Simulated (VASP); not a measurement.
A run of VASP 6.6.1 is set up as follows.

File INCAR:

```
SYSTEM = MoW3
  ALGO = Normal
  EDIFF = 1E-6
  ENCUT = 500
  GGA = PE
  GGA_COMPAT = .FALSE.
  ISIF = 2
  ISMEAR = 0
  LASPH = .TRUE.
  LCHARG = .FALSE.
  LREAL = .FALSE.
  LWAVE = .FALSE.
  NBANDS = 36
  NELM = 120
  PREC = Accurate
  SIGMA = 0.2
```

Contents of KPOINTS:

```
k-points
0
G
  5 5 5
  0 0 0
```

POSCAR

```
MoW3
1.0
   -2.6293400775      2.6293400775      2.6293400775
    2.6293400775     -2.6293400775      2.6293400775
    2.6293400775      2.6293400775     -2.6293400775
Mo W
1 3
Direct
    0.0000000000      0.0000000000      0.0000000000
    0.0000000000      0.5000000000      0.5000000000
    0.5000000000      0.0000000000      0.5000000000
    0.5000000000      0.5000000000      0.0000000000
```

Potentials or basis: VASP PAW PBE potentials, release 64 (Mo_sv, W_sv).

Run with:

```bash
$ cat potpaw_PBE.64/Mo_sv/POTCAR potpaw_PBE.64/W_sv/POTCAR > POTCAR
$ mpirun -np 1 vasp_std > vasp.out
```

Estimate the pressure.

0.5 GPa.

Predict the band gap on the k mesh.

zero (bands 28 and 29 overlap by 2.03 eV).

Caveat: spin-orbit coupling is left out, which moves the levels of the heavy elements.

Time and hardware: the PBE single point behind this (4 atoms in its input) needed 38 s on one MPI rank of Intel Xeon (Emerald Rapids). The host was shared with other jobs.
